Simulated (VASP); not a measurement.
# LiBiSe2 (Pmmn) in VASP: single point with r2SCAN+rVV10

Aim: the single point of LiBiSe2 with r2SCAN+rVV10.

Everything below comes from runs of VASP 6.6.1. Logs are shortened: lines on timing, memory, paths and dates and some standing lists are left out, and cuts for length are marked.

## (1) The cell of the first run

It takes space group Pmmn (No. 59, orthorhombic). Conventional cell: a = 4.073 Å, b = 5.808 Å, c = 8.150 Å, α = 90.00°, β = 90.00°, γ = 90.00°. Within 3.7 Å of Li (site symmetry mm2) lie 6 Se at 2.81 to 2.91 Å. Se (site symmetry mm2) has 2 Bi at 2.82 Å and 4 Li at 2.84 to 2.91 Å within 3.7 Å. Se (site symmetry mm2) has 2 Li at 2.81 Å and 4 Bi at 2.91 to 3.06 Å within 3.7 Å. Bi (site symmetry mm2) has 6 Se at 2.82 to 3.06 Å within 3.7 Å.

## (2) Single point, r2SCAN+rVV10

POSCAR reads:

```
LiBiSe2
1.0
    4.0734450031      0.0000000000      0.0000000000
    0.0000000000      5.8079290289      0.0000000000
    0.0000000000      0.0000000000      8.1503367357
Li Se Bi
2 4 2
Direct
    0.0000000000      0.0000000000      0.8712876441
    0.5000000000      0.5000000000      0.1287123559
    0.0000000000      0.5000000000      0.8864074291
    0.5000000000      0.0000000000      0.1135925709
    0.0000000000      0.5000000000      0.3670077915
    0.5000000000      0.0000000000      0.6329922085
    0.0000000000      0.0000000000      0.3525756878
    0.5000000000      0.5000000000      0.6474243122
```

INCAR.step1 reads:

```
PREC     = Accurate       # precision mode
ENCUT    = 520            # plane-wave cutoff, eV
ISMEAR   = -1             # smearing method
SIGMA    = 0.03           # smearing width, eV
LREAL    = False          # projectors in reciprocal space
LASPH    = True           # aspherical terms in the spheres
NELM     = 60             # most SCF steps
NBANDS   = 40             # bands
GGA      = PE             # functional
ALGO     = Normal         # electronic algorithm
EDIFF    = 1E-4           # SCF threshold, eV
LWAVE    = True           # write WAVECAR
LCHARG   = False          # write CHGCAR
```

INCAR.step2 reads:

```
PREC     = Accurate       # precision mode
ENCUT    = 520            # plane-wave cutoff, eV
EDIFF    = 1E-6           # SCF threshold, eV
ISMEAR   = -1             # smearing method
SIGMA    = 0.03           # smearing width, eV
LREAL    = False          # projectors in reciprocal space
LASPH    = True           # aspherical terms in the spheres
NELM     = 60             # most SCF steps
ALGO     = Normal         # electronic algorithm
ISIF     = 2              # what is computed and relaxed
LWAVE    = False          # write WAVECAR
LCHARG   = True           # write CHGCAR
METAGGA  = R2SCAN         # meta-GGA
LMIXTAU  = True         
LUSE_VDW = True         
IVDW_NL  = 2            
BPARAM   = 11.95        
CPARAM   = 0.0093       
LELF     = True           # ELF
LVHAR    = True         
NBANDS   = 40             # bands
ISTART   = 1
```

KPOINTS reads:

```
regular mesh
0
Gamma
  6 4 4
```

Potentials or basis: VASP PAW PBE potentials, release 64 (Li_sv, Se, Bi_d).

Command:

```bash
> cat potpaw_PBE.64/Li_sv/POTCAR potpaw_PBE.64/Se/POTCAR potpaw_PBE.64/Bi_d/POTCAR > POTCAR
> cp INCAR.step1 INCAR
> mpirun -np 1 vasp_std > vasp.out
> cp INCAR.step2 INCAR
> mpirun -np 1 vasp_std > vasp.out
```

OUTCAR:

```text
PREC = Accurate
   ENCUT = 520
   EDIFF = 1E-6
   ISMEAR = -1
   LREAL = False
   LASPH = True
   NELM = 60
   ISIF = 2
   METAGGA = R2SCAN
   IVDW_NL = 2
   BPARAM = 11.95
   ISTART = 1

 ion  position               nearest neighbor table
   1  0.000  0.000  0.871-
   2  0.500  0.500  0.129-
   3  0.000  0.500  0.886-   8 2.82   8 2.82
   4  0.500  0.000  0.114-   7 2.82   7 2.82
   5  0.000  0.500  0.367-   7 2.91   7 2.91   8 3.06   8 3.06
   6  0.500  0.000  0.633-   8 2.91   8 2.91   7 3.06   7 3.06
   7  0.000  0.000  0.353-   4 2.82   4 2.82   5 2.91   5 2.91   6 3.06   6 3.06
   8  0.500  0.500  0.647-   3 2.82   3 2.82   6 2.91   6 2.91   5 3.06   5 3.06

  LATTYP: Found a simple orthorhombic cell.
 ALAT       =     4.0734450031
 B/A-ratio  =     1.4258027356
 C/A-ratio  =     2.0008461461

  Lattice vectors:

 A1 = (   4.0734450031,   0.0000000000,   0.0000000000)
 A2 = (   0.0000000000,   5.8079290289,   0.0000000000)
 A3 = (   0.0000000000,   0.0000000000,   8.1503367357)

Analysis of symmetry for initial positions (statically):
=====================================================================
 Subroutine PRICEL returns:
 Original cell was already a primitive cell.

 Routine SETGRP: Setting up the symmetry group for a
 simple orthorhombic supercell.

 Subroutine GETGRP returns: Found  8 space group operations
 (whereof  4 operations were pure point group operations)
 out of a pool of  8 trial point group operations.

The static configuration has the point symmetry C_2v.
 The point group associated with its full space group is D_2h.

Analysis of symmetry for dynamics (positions and initial velocities):
=====================================================================
 Subroutine PRICEL returns:
 Original cell was already a primitive cell.

 Routine SETGRP: Setting up the symmetry group for a
 simple orthorhombic supercell.

 Subroutine GETGRP returns: Found  8 space group operations
 (whereof  4 operations were pure point group operations)
 out of a pool of  8 trial point group operations.

The dynamic configuration has the point symmetry C_2v.
 The point group associated with its full space group is D_2h.

 Subroutine INISYM returns: Found  8 space group operations
 (whereof  4 operations are pure point group operations),
 and found     1 'primitive' translations

----------------------------------------------------------------------------------------

                                     Primitive cell

  volume of cell :     192.8229

  direct lattice vectors                    reciprocal lattice vectors
     4.073445003  0.000000000  0.000000000     0.245492452  0.000000000  0.000000000
     0.000000000  5.807929029  0.000000000     0.000000000  0.172178412  0.000000000
     0.000000000  0.000000000  8.150336736     0.000000000  0.000000000  0.122694317

  length of vectors
     4.073445003  5.807929029  8.150336736     0.245492452  0.172178412  0.122694317

  position of ions in fractional coordinates (direct lattice)
     0.000000000  0.000000000  0.871287644
     0.500000000  0.500000000  0.128712356
     0.000000000  0.500000000  0.886407429
     0.500000000  0.000000000  0.113592571
     0.000000000  0.500000000  0.367007792
     0.500000000  0.000000000  0.632992208
     0.000000000  0.000000000  0.352575688
     0.500000000  0.500000000  0.647424312

  ion indices of the primitive-cell ions
   primitive index   ion index
                 1           1
                 2           2
                 3           3
                 4           4
                 5           5
                 6           6
                 7           7
                 8           8

----------------------------------------------------------------------------------------

 KPOINTS: regular mesh

Automatic generation of k-mesh.
 Grid dimensions read from file:
 generate k-points for:    6    4    4

 Generating k-lattice:

  Cartesian coordinates                     Fractional coordinates (reciprocal lattice)
     0.040915409  0.000000000  0.000000000     0.166666667  0.000000000  0.000000000
     0.000000000  0.043044603  0.000000000     0.000000000  0.250000000  0.000000000
     0.000000000  0.000000000  0.030673579     0.000000000  0.000000000  0.250000000

  Length of vectors
     0.040915409  0.043044603  0.030673579

  Shift w.r.t. Gamma in fractional coordinates (k-lattice)
     0.000000000  0.000000000  0.000000000

 Subroutine IBZKPT returns following result:
 ===========================================

 Found     36 irreducible k-points:

 Following reciprocal coordinates:
            Coordinates               Weight
  0.000000  0.000000  0.000000      1.000000
  0.166667  0.000000  0.000000      2.000000
  0.333333  0.000000  0.000000      2.000000
  0.500000  0.000000  0.000000      1.000000
  0.000000  0.250000  0.000000      2.000000
  0.166667  0.250000  0.000000      4.000000
[... 16 lines left out ...]
  0.333333  0.500000  0.250000      4.000000
  0.500000  0.500000  0.250000      2.000000
 [... further k-points ...]
   k-points           NKPTS =     36   k-points in BZ     NKDIM =     36   number of bands    NBANDS=     40
   number of dos      NEDOS =    301   number of ions     NIONS =      8
   total plane-waves  NPLWV =  92160
   dimension x,y,z NGX =    30 NGY =   48 NGZ =   64
   dimension x,y,z NGXF=    60 NGYF=   96 NGZF=  128
   ions per type =               2   4   2
   NGX,Y,Z   is equivalent  to a cutoff of  12.24, 13.74, 13.05 a.u.
   NGXF,Y,Z  is equivalent  to a cutoff of  24.49, 27.48, 26.11 a.u.
 SYSTEM =  unknown system
   PREC   = accura    normal or accurate (medium, high low for compatibility)
   ISTART =      1    job   : 0-new  1-cont  2-samecut
   ICHARG =      0    charge: 1-file 2-atom 10-const
   ISPIN  =      1    spin polarized calculation?
   LNONCOLLINEAR =      F non collinear calculations
   LSORBIT =      F    spin-orbit coupling
   LASPH  =      T    aspherical Exc in radial PAW
   ENCUT  =  520.0 eV  38.22 Ry    6.18 a.u.   7.57 10.80 15.15*2*pi/ulx,y,z
   NELM   =     60;   NELMIN=  2; NELMDL=  0     # of ELM steps
   EDIFF  = 0.1E-05   stopping-criterion for ELM
   LREAL  =      F    real-space projection
[... 7 lines left out ...]
   TEBEG  =    0.0;   TEEND  =   0.0 temperature during run
   PSTRESS=    0.0 pullay stress
   NELECT =      60.0000    total number of electrons
   NUPDOWN=      -1.0000    fix difference up-down
   EMIN   =  10.00;   EMAX   =-10.00  energy-range for DOS
   EFERMI =   0.00;   METHOD = LEGACY
   ISMEAR =    -1;   SIGMA  =   0.03  broadening in eV -4-tet -1-fermi 0-gaus
   EFERMI_NEDOS =   21; number of points for ismear=-14 and -15
   IALGO  =     38    algorithm
   IMIX   =      4    mixing-type and parameters
     AMIX     =   0.40;   BMIX     =  1.00
     AMIX_MAG =   1.60;   BMIX_MAG =  1.00
  volume/ion in A,a.u.               =      24.10       162.65
  Fermi-wavevector in a.u.,A,eV,Ry     =   1.109360  2.096386 16.744400  1.230679
  Thomas-Fermi vector in A             =   2.245898
   LORBIT       =      0    0 simple, 1 ext, 2 COOP (PROOUT), +10 PAW based schemes
   METAGGA = R2SCAN    functional components
   LHFCALC =     F    Hartree Fock is set to
   AEXX    =    0.0000 exact exchange contribution
   IVDW_NL    =     2    kernel type
   BPARAM     =11.9500
   IVDW    =     0    specifies the selected vdW correction
   LEPSILON=     F    determine dielectric tensor
   LRPA    =     F    only Hartree local field effects (RPA)
 non-spin polarized calculation
  energy-cutoff  :      520.00
  volume of cell :      192.82
 maximum number of plane-waves:      5222
   NGX = 15   NGY = 21   NGZ = 31

 number of electron      59.9999985 magnetization

 Free energy of the ion-electron system (eV)
  ---------------------------------------------------
  ext. energy  EPLUGINS =         0.00000000
  ---------------------------------------------------
  free energy    TOTEN  =      -183.86335178 eV

  energy without entropy =     -183.86335177  energy(sigma->0) =     -183.86335177

 E-fermi :   4.1849     XC(G=0):  -9.8018

 val. band max:        3.7047871707   @ k =   0.1667   0.5000   0.5000
 cond. band min:       4.6472073134   @ k =   0.5000   0.5000   0.0000
 fundamental gap:      0.9424201427
 Fermi energy:         4.1849229333

 k-point     1 :       0.0000    0.0000    0.0000
  band No.  band energies     occupation
      1     -43.4200      2.00000
      2     -43.4197      2.00000
      3     -19.8884      2.00000
      4     -19.8703      2.00000
      5     -19.8333      2.00000
      6     -19.8257      2.00000
[... 32 lines left out ...]
     39      10.6449      0.00000
     40      11.0127      0.00000

 k-point     2 :       0.1667    0.0000    0.0000
  band No.  band energies     occupation
      1     -43.4199      2.00000
      2     -43.4197      2.00000
      3     -19.8832      2.00000
      4     -19.8679      2.00000
      5     -19.8330      2.00000
      6     -19.8288      2.00000
[... 32 lines left out ...]
     39      10.5136      0.00000
     40      10.8198      0.00000

 k-point     3 :       0.3333    0.0000    0.0000
  band No.  band energies     occupation
      1     -43.4198      2.00000
      2     -43.4197      2.00000
      3     -19.8733      2.00000
      4     -19.8657      2.00000
      5     -19.8337      2.00000
      6     -19.8335      2.00000
[... 853 lines left out ...]
  band No.  band energies     occupation
      1     -43.4197      2.00000
      2     -43.4197      2.00000
      3     -19.8636      2.00000
      4     -19.8636      2.00000
      5     -19.8326      2.00000
      6     -19.8326      2.00000
[... 32 lines left out ...]
     39      11.1894      0.00000
     40      11.1896      0.00000

 k-point    24 :       0.5000    0.5000    0.2500
  band No.  band energies     occupation
      1     -43.4197      2.00000
      2     -43.4197      2.00000
      3     -19.8604      2.00000
      4     -19.8604      2.00000
      5     -19.8367      2.00000
      6     -19.8367      2.00000
[... 32 lines left out ...]
     39      11.3339      0.00000
     40      11.3349      0.00000

 [... further k-points ...]

------------------------ aborting loop because EDIFF is reached ----------------------------------------

  FORCE on cell =-STRESS in cart. coord.  units (eV):
  Direction    XX          YY          ZZ          XY          YZ          ZX
  --------------------------------------------------------------------------------------
  -------------------------------------------------------------------------------------
  Total        0.1577343      0.0497446      0.0783696      0.0000000      0.0000000      0.0000000
  in kB        1.3106233      0.4133308      0.6511780      0.0000000      0.0000000      0.0000000
  external PRESSURE =       0.7917107 kB  Pullay stress =       0.0000000 kB

 VOLUME and BASIS-vectors are now :
 -----------------------------------------------------------------------------
  energy-cutoff  :      520.00
  volume of cell :      192.82
      direct lattice vectors                 reciprocal lattice vectors
     4.073445003  0.000000000  0.000000000     0.245492452  0.000000000  0.000000000
     0.000000000  5.807929029  0.000000000     0.000000000  0.172178412  0.000000000
     0.000000000  0.000000000  8.150336736     0.000000000  0.000000000  0.122694317

 POSITION                                       TOTAL-FORCE (eV/Angst)
 -----------------------------------------------------------------------------------
      0.00000      0.00000      7.10129         0.000000      0.000000     -0.015471
      2.03672      2.90396      1.04905         0.000000      0.000000      0.015471
      0.00000      2.90396      7.22452         0.000000      0.000000      0.042921
      2.03672      0.00000      0.92582         0.000000      0.000000     -0.042921
      0.00000      2.90396      2.99124         0.000000      0.000000     -0.030510
      2.03672      0.00000      5.15910         0.000000      0.000000      0.030510
      0.00000      0.00000      2.87361         0.000000      0.000000      0.004513
      2.03672      2.90396      5.27673         0.000000      0.000000     -0.004513
 -----------------------------------------------------------------------------------
    total drift:                                0.000000      0.000000      0.000000

  FREE ENERGIE OF THE ION-ELECTRON SYSTEM (eV)
  ---------------------------------------------------
  free  energy   TOTEN  =      -183.8633517792 eV

  energy  without entropy=     -183.8633517663  energy(sigma->0) =     -183.86335177
```

Wall time 13 min (1 thread of Intel Xeon 6975P-C (Granite Rapids), shared host); peak memory 0.8 GiB.

What came out:

| Property | Result |
| --- | --- |
| Free energy | -183.8634 eV |
| Largest force | 0.043 eV/Å |
| Band gap on the k mesh | 0.94 eV (least direct gap 0.96 eV) |

Forces on the atoms (eV/Å):
```
Li   0.000  0.000 -0.015
Li   0.000  0.000  0.015
Se   0.000  0.000  0.043
Se   0.000  0.000 -0.043
Se   0.000  0.000 -0.031
Se   0.000  0.000  0.031
Bi   0.000  0.000  0.005
Bi   0.000  0.000 -0.005
```

Levels at points of the mesh, in eV from the valence-band top:
```tsv
k point	band 27	band 28	band 29	band 30	band 31	band 32	band 33	band 34
(0.00, 0.00, 0.00)	-1.20	-0.87	-0.76	-0.48	2.38	2.86	3.17	3.49
(0.50, 0.00, 0.00)	-1.56	-1.56	-0.95	-0.95	2.88	2.88	3.80	3.80
(0.00, 0.50, 0.00)	-0.85	-0.85	-0.69	-0.69	1.46	1.46	2.34	2.34
(0.50, 0.50, 0.00)	-0.89	-0.89	-0.02	-0.02	0.94	0.94	2.48	2.48
(0.00, 0.00, 0.50)	-0.74	-0.67	-0.63	-0.14	1.93	2.64	2.98	4.17
(0.50, 0.00, 0.50)	-1.59	-1.59	-1.07	-1.07	2.97	2.97	4.41	4.41
(0.00, 0.50, 0.50)	-1.06	-1.06	-0.21	-0.21	1.58	1.58	2.33	2.33
(0.50, 0.50, 0.50)	-1.25	-1.25	-0.49	-0.49	1.01	1.01	3.42	3.42
```

Caveat: the cutoff is under 1.25 times the usual one of these potentials, so pressure, stress and relaxed cells hold a basis-set (Pulay) error; the PAW data sets were made with another functional, which shifts forces and pressure a little; spin-orbit coupling is left out, which moves the levels of the heavy elements. A k mesh can miss the band edges.
